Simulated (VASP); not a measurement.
Write the native input for VASP 6.6.1 that does the following.

* Task: single point
* Functional: PBE
* Potentials or basis: VASP PAW PBE potentials, release 64 (Si, Mo_sv)
* Cutoff: 400 eV
* k mesh: 10 × 10 × 1
* Occupations: methfessel-paxton, width 0.1 eV
* Spin: no spin polarisation
* Dipole correction: yes
* Further INCAR settings: ALGO = Normal; EDIFF = 1e-06; NBANDS = 31; NELMDL = -8

The structure of Si2Mo lies in POSCAR:

```
Si2Mo
1.0
    3.2165956272      0.0000000000      0.0000000000
    0.0000000000      3.2165956272      0.0000000000
    0.0000000000      0.0000000000     24.8702485245
Si Mo
4 2
Direct
    0.0000000000      0.0000000000      0.2412521127
    0.0000000000      1.0000000000      0.3422211142
    0.5000000000      0.5000000000      0.3948162349
    0.5000000000      0.5000000000      0.5040222782
    0.5000000000      0.5000000000      0.2888917027
    0.0000000000      0.0000000000      0.4463890520
```

The input as run:

INCAR

```
PREC = Accurate
ENCUT = 400
EDIFF = 1E-6
ISMEAR = 1
SIGMA = 0.1
LREAL = False
LASPH = True
NELM = 120
ALGO = Normal
ISIF = 2
LWAVE = False
LCHARG = False
LDIPOL = True
IDIPOL = 3
DIPOL = 0.5 0.5 0.370
GGA = PE
NBANDS = 31
GGA_COMPAT = False
NELMDL = -8
```

KPOINTS

```
regular mesh
0
Gamma
  10 10 1
```

Potentials or basis: VASP PAW PBE potentials, release 64 (Si, Mo_sv).

Run with:

```bash
$ cat potpaw_PBE.64/Si/POTCAR potpaw_PBE.64/Mo_sv/POTCAR > POTCAR
$ mpirun -np 1 vasp_std > vasp.out
```

Results of the run:

| Quantity | Value |
| --- | --- |
| Largest force | 1.119 eV/Å |
| Band gap on the k mesh | zero (bands 22 and 23 overlap by 0.61 eV) |

Run time: 4.1 min on 1 thread of Intel(R) Xeon(R) Processor (Emerald Rapids), on a shared host, peak memory 0.34 GiB.
